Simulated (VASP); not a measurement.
# CaMg (F-43m) in VASP: relaxation of cell and atoms with LDA

Aim: the relaxation of cell and atoms of CaMg with LDA.

Everything below comes from runs of VASP 6.6.1. Logs are shortened: lines on timing, memory, paths and dates and some standing lists are left out, and cuts for length are marked.

## (1) The cell of the first run

Symmetry: F-43m, No. 216, cubic system. The conventional cell has a = 7.248 Å, b = 7.248 Å, c = 7.248 Å, α = 90.00°, β = 90.00°, γ = 90.00°. Ca (site symmetry -43m) has 4 Mg at 3.14 Å within 4.1 Å. Mg (site symmetry -43m) has 4 Ca at 3.14 Å within 4.1 Å.

## (2) Relaxation of cell and atoms, LDA

File INCAR:

```
PREC     = Accurate       # precision mode
ENCUT    = 600            # plane-wave cutoff, eV
EDIFF    = 1E-7           # SCF threshold, eV
ISMEAR   = 0              # smearing method
SIGMA    = 0.1            # smearing width, eV
LREAL    = False          # projectors in reciprocal space
LASPH    = True           # aspherical terms in the spheres
NELM     = 120            # most SCF steps
ALGO     = Normal         # electronic algorithm
ISIF     = 3              # what is computed and relaxed
LWAVE    = False          # write WAVECAR
LCHARG   = False          # write CHGCAR
GGA      = CA             # functional
IBRION   = 2              # ionic algorithm
NSW      = 80             # ionic steps
EDIFFG   = -0.01          # ionic threshold
GGA_COMPAT= False        
NELMIN   = 4
```

File KPOINTS:

```
regular mesh
0
Gamma
  5 5 5
```

File POSCAR:

```
CaMg
1.0
    0.0000000000      3.6241325593      3.6241325593
    3.6241325593      0.0000000000      3.6241325593
    3.6241325593      3.6241325593      0.0000000000
Ca Mg
1 1
Direct
    0.0000000000      0.0000000000      0.0000000000
    0.2500000000      0.2500000000      0.2500000000
```

Potentials or basis: VASP PAW LDA potentials, release 64 (Ca_sv, Mg).

Run with:

```bash
> cat potpaw_LDA.64/Ca_sv/POTCAR potpaw_LDA.64/Mg/POTCAR > POTCAR
> mpirun -np 1 vasp_std > vasp.out
```

OUTCAR:

```text
PREC = Accurate
   ENCUT = 600
   EDIFF = 1E-7
   ISMEAR = 0
   LREAL = False
   LASPH = True
   NELM = 120
   ISIF = 3
   GGA = CA
   IBRION = 2
   NSW = 80
   EDIFFG = -0.01
   NELMIN = 4

 ion  position               nearest neighbor table
   1  0.000  0.000  0.000-   2 3.14   2 3.14   2 3.14   2 3.14
   2  0.250  0.250  0.250-   1 3.14   1 3.14   1 3.14   1 3.14

  LATTYP: Found a face centered cubic cell.
 ALAT       =     7.2482651186

  Lattice vectors:

 A1 = (   0.0000000000,   3.6241325593,   3.6241325593)
 A2 = (   3.6241325593,   0.0000000000,   3.6241325593)
 A3 = (   3.6241325593,   3.6241325593,   0.0000000000)

Analysis of symmetry for initial positions (statically):
=====================================================================
 Subroutine PRICEL returns:
 Original cell was already a primitive cell.

 Routine SETGRP: Setting up the symmetry group for a
 face centered cubic supercell.

 Subroutine GETGRP returns: Found 24 space group operations
 (whereof 24 operations were pure point group operations)
 out of a pool of 48 trial point group operations.

The static configuration has the point symmetry T_d .

Analysis of symmetry for dynamics (positions and initial velocities):
=====================================================================
 Subroutine PRICEL returns:
 Original cell was already a primitive cell.

 Routine SETGRP: Setting up the symmetry group for a
 face centered cubic supercell.

 Subroutine GETGRP returns: Found 24 space group operations
 (whereof 24 operations were pure point group operations)
 out of a pool of 48 trial point group operations.

The dynamic configuration has the point symmetry T_d .

 Subroutine INISYM returns: Found 24 space group operations
 (whereof 24 operations are pure point group operations),
 and found     1 'primitive' translations

----------------------------------------------------------------------------------------

                                     Primitive cell

  volume of cell :      95.2012

  direct lattice vectors                    reciprocal lattice vectors
     0.000000000  3.624132559  3.624132559    -0.137964048  0.137964048  0.137964048
     3.624132559  0.000000000  3.624132559     0.137964048 -0.137964048  0.137964048
     3.624132559  3.624132559  0.000000000     0.137964048  0.137964048 -0.137964048

  length of vectors
     5.125297417  5.125297417  5.125297417     0.238960742  0.238960742  0.238960742

  position of ions in fractional coordinates (direct lattice)
     0.000000000  0.000000000  0.000000000
     0.250000000  0.250000000  0.250000000

  ion indices of the primitive-cell ions
   primitive index   ion index
                 1           1
                 2           2

----------------------------------------------------------------------------------------

 KPOINTS: regular mesh

Automatic generation of k-mesh.
 Grid dimensions read from file:
 generate k-points for:    5    5    5

 Generating k-lattice:

  Cartesian coordinates                     Fractional coordinates (reciprocal lattice)
    -0.027592810  0.027592810  0.027592810     0.200000000  0.000000000  0.000000000
     0.027592810 -0.027592810  0.027592810     0.000000000  0.200000000  0.000000000
     0.027592810  0.027592810 -0.027592810     0.000000000  0.000000000  0.200000000

  Length of vectors
     0.047792148  0.047792148  0.047792148

  Shift w.r.t. Gamma in fractional coordinates (k-lattice)
     0.000000000  0.000000000  0.000000000

 Subroutine IBZKPT returns following result:
 ===========================================

 Found     10 irreducible k-points:

 Following reciprocal coordinates:
            Coordinates               Weight
  0.000000  0.000000  0.000000      1.000000
  0.200000  0.000000  0.000000      8.000000
  0.400000  0.000000  0.000000      8.000000
  0.200000  0.200000  0.000000      6.000000
  0.400000  0.200000  0.000000     24.000000
 -0.400000  0.200000  0.000000     24.000000
 -0.200000  0.200000  0.000000     12.000000
  0.400000  0.400000  0.000000      6.000000
 -0.400000  0.400000  0.000000     12.000000
 -0.400000  0.400000  0.200000     24.000000
   k-points           NKPTS =     10   k-points in BZ     NKDIM =     10   number of bands    NBANDS=     10
   number of dos      NEDOS =    301   number of ions     NIONS =      2
   total plane-waves  NPLWV =  74088
   dimension x,y,z NGX =    42 NGY =   42 NGZ =   42
   dimension x,y,z NGXF=    84 NGYF=   84 NGZF=   84
   ions per type =               1   1
   NGX,Y,Z   is equivalent  to a cutoff of  13.62, 13.62, 13.62 a.u.
   NGXF,Y,Z  is equivalent  to a cutoff of  27.25, 27.25, 27.25 a.u.
 SYSTEM =  unknown system
   PREC   = accura    normal or accurate (medium, high low for compatibility)
   ISTART =      0    job   : 0-new  1-cont  2-samecut
   ICHARG =      2    charge: 1-file 2-atom 10-const
   ISPIN  =      1    spin polarized calculation?
   LNONCOLLINEAR =      F non collinear calculations
   LSORBIT =      F    spin-orbit coupling
   LASPH  =      T    aspherical Exc in radial PAW
   ENCUT  =  600.0 eV  44.10 Ry    6.64 a.u.  10.24 10.24 10.24*2*pi/ulx,y,z
   NELM   =    120;   NELMIN=  4; NELMDL= -5     # of ELM steps
   EDIFF  = 0.1E-06   stopping-criterion for ELM
   LREAL  =      F    real-space projection
   EDIFFG = -.1E-01   stopping-criterion for IOM
   NSW    =     80    number of steps for IOM
   IBRION =      2    ionic relax: 0-MD 1-quasi-New 2-CG
   NFREE  =      1    steps in history (QN), initial steepest desc. (CG)
   ISIF   =      3    stress and relaxation
   ISYM   =      2    0-nonsym 1-usesym 2-fastsym
   POTIM  = 0.5000    time-step for ionic-motion
   TEBEG  =    0.0;   TEEND  =   0.0 temperature during run
   PSTRESS=    0.0 pullay stress
   NELECT =      12.0000    total number of electrons
   NUPDOWN=      -1.0000    fix difference up-down
   EMIN   =  10.00;   EMAX   =-10.00  energy-range for DOS
   EFERMI =   0.00;   METHOD = LEGACY
   ISMEAR =     0;   SIGMA  =   0.10  broadening in eV -4-tet -1-fermi 0-gaus
   EFERMI_NEDOS =   21; number of points for ismear=-14 and -15
   IALGO  =     38    algorithm
   IMIX   =      4    mixing-type and parameters
     AMIX     =   0.40;   BMIX     =  1.00
     AMIX_MAG =   1.60;   BMIX_MAG =  1.00
  volume/ion in A,a.u.               =      47.60       321.22
  Fermi-wavevector in a.u.,A,eV,Ry     =   0.820832  1.551148  9.167141  0.673766
  Thomas-Fermi vector in A             =   1.931884
   LORBIT       =      0    0 simple, 1 ext, 2 COOP (PROOUT), +10 PAW based schemes
   GGA     = CA    functional components
   LHFCALC =     F    Hartree Fock is set to
   AEXX    =    0.0000 exact exchange contribution
   IVDW    =     0    specifies the selected vdW correction
   LEPSILON=     F    determine dielectric tensor
   LRPA    =     F    only Hartree local field effects (RPA)
 conjugate gradient relaxation of ions
 non-spin polarized calculation
 Gauss-broadening in eV      SIGMA  =   0.10
  energy-cutoff  :      600.00
  volume of cell :       95.20
 maximum number of plane-waves:      3188
 NGX is ok and might be reduce to    42

 number of electron      12.0000001 magnetization

 Free energy of the ion-electron system (eV)
  ---------------------------------------------------
  ext. energy  EPLUGINS =         0.00000000
  ---------------------------------------------------
  free energy    TOTEN  =        -2.42055203 eV

  energy without entropy =       -2.40409851  energy(sigma->0) =       -2.41232527

 E-fermi :   0.3789     XC(G=0):  -6.9178

 val. band max:        0.2313082391   @ k =  -0.2000   0.2000   0.0000
 cond. band min:       0.3869495049   @ k =  -0.4000   0.4000   0.2000
 fundamental gap:      0.1556412658
 Fermi energy:         0.3788733899

 k-point     1 :       0.0000    0.0000    0.0000
  band No.  band energies     occupation
      1     -41.6173      2.00000
      2     -22.9017      2.00000
      3     -22.9017      2.00000
      4     -22.9017      2.00000
      5      -3.8046      2.00000
      6       1.2263      0.00000
      7       1.2263      0.00000
      8       1.2263      0.00000
      9       2.4135      0.00000
     10       2.4135      0.00000

 k-point     2 :       0.2000    0.0000    0.0000
  band No.  band energies     occupation
      1     -41.6172      2.00000
      2     -22.9040      2.00000
      3     -22.9021      2.00000
      4     -22.9021      2.00000
      5      -3.4744      2.00000
      6       0.6615      0.00006
      7       1.3056      0.00000
      8       1.3056      0.00000
      9       2.3500      0.00000
     10       2.3500      0.00000

 k-point     3 :       0.4000    0.0000    0.0000
  band No.  band energies     occupation
      1     -41.6170      2.00000
      2     -22.9078      2.00000
      3     -22.9027      2.00000
      4     -22.9027      2.00000
      5      -2.6376      2.00000
      6      -0.5292      2.00000
      7       1.3381      0.00000
      8       1.3381      0.00000
      9       2.5500      0.00000
     10       2.5533      0.00000

 k-point     4 :       0.2000    0.2000    0.0000
  band No.  band energies     occupation
      1     -41.6171      2.00000
      2     -22.9040      2.00000
      3     -22.9026      2.00000
      4     -22.9026      2.00000
      5      -3.3621      2.00000
      6       0.6915      0.00001
      7       1.2949      0.00000
      8       1.2949      0.00000
      9       1.9621      0.00000
     10       2.5602      0.00000
[... 40 lines left out ...]
 k-point     8 :       0.4000    0.4000    0.0000
  band No.  band energies     occupation
      1     -41.6170      2.00000
      2     -22.9077      2.00000
      3     -22.9040      2.00000
      4     -22.9040      2.00000
      5      -2.1858      2.00000
      6      -0.3224      2.00000
      7       1.2120      0.00000
      8       1.5313      0.00000
      9       1.5313      0.00000
     10       2.3046      0.00000

 k-point     9 :      -0.4000    0.4000    0.0000
  band No.  band energies     occupation
      1     -41.6169      2.00000
      2     -22.9076      2.00000
      3     -22.9052      2.00000
      4     -22.9040      2.00000
      5      -1.7449      2.00000
      6      -0.4989      2.00000
      7       0.4043      0.71870
      8       1.4758      0.00000
      9       1.5613      0.00000
     10       2.5613      0.00000

 k-point    10 :      -0.4000    0.4000    0.2000
  band No.  band energies     occupation
      1     -41.6170      2.00000
      2     -22.9070      2.00000
      3     -22.9053      2.00000
      4     -22.9038      2.00000
      5      -1.9796      2.00000
      6      -0.2161      2.00000
      7       0.3869      0.90907
      8       1.0346      0.00000
      9       1.9396      0.00000
     10       2.4513      0.00000

------------------------ aborting loop because EDIFF is reached ----------------------------------------

  FORCE on cell =-STRESS in cart. coord.  units (eV):
  Direction    XX          YY          ZZ          XY          YZ          ZX
  --------------------------------------------------------------------------------------
  -------------------------------------------------------------------------------------
  Total        0.0002409      0.0002409      0.0002409      0.0000000      0.0000000     -0.0000000
  in kB        0.0040542      0.0040542      0.0040542      0.0000000      0.0000000     -0.0000000
  external PRESSURE =       0.0040542 kB  Pullay stress =       0.0000000 kB

 VOLUME and BASIS-vectors are now :
 -----------------------------------------------------------------------------
  energy-cutoff  :      600.00
  volume of cell :       95.20
      direct lattice vectors                 reciprocal lattice vectors
     0.000000000  3.624132559  3.624132559    -0.137964048  0.137964048  0.137964048
     3.624132559  0.000000000  3.624132559     0.137964048 -0.137964048  0.137964048
     3.624132559  3.624132559  0.000000000     0.137964048  0.137964048 -0.137964048

 POSITION                                       TOTAL-FORCE (eV/Angst)
 -----------------------------------------------------------------------------------
      0.00000      0.00000      0.00000         0.000000      0.000000      0.000000
      1.81207      1.81207      1.81207        -0.000000     -0.000000     -0.000000
 -----------------------------------------------------------------------------------
    total drift:                               -0.000000     -0.000000     -0.000000

  FREE ENERGIE OF THE ION-ELECTRON SYSTEM (eV)
  ---------------------------------------------------
  free  energy   TOTEN  =        -2.4205520338 eV

  energy  without entropy=       -2.4040985087  energy(sigma->0) =       -2.41232527

 reached required accuracy - stopping structural energy minimisation
```

Run time: 11 s. Hardware: 1 thread of Intel Xeon 8481C, shared host; peak memory 0.21 GiB.

Results:

| Property | Result |
| --- | --- |
| Free energy | -2.4206 eV |
| Pressure after relaxing | 0.0 GPa |
| Band gap on the k mesh | zero (bands 6 and 7 overlap by 0.84 eV) |

Final structure:
```
Ca Mg
1.0
     0.00000    3.62413    3.62413
     3.62413    0.00000    3.62413
     3.62413    3.62413    0.00000
Ca Mg
1 1
Direct
  0.00000 0.00000 0.00000
  0.25000 0.25000 0.25000
```

Caveat: the relaxation stopped at its first step, so nothing moved.

The gap in the log of VASP goes by the Fermi energy; the results here count the filled bands.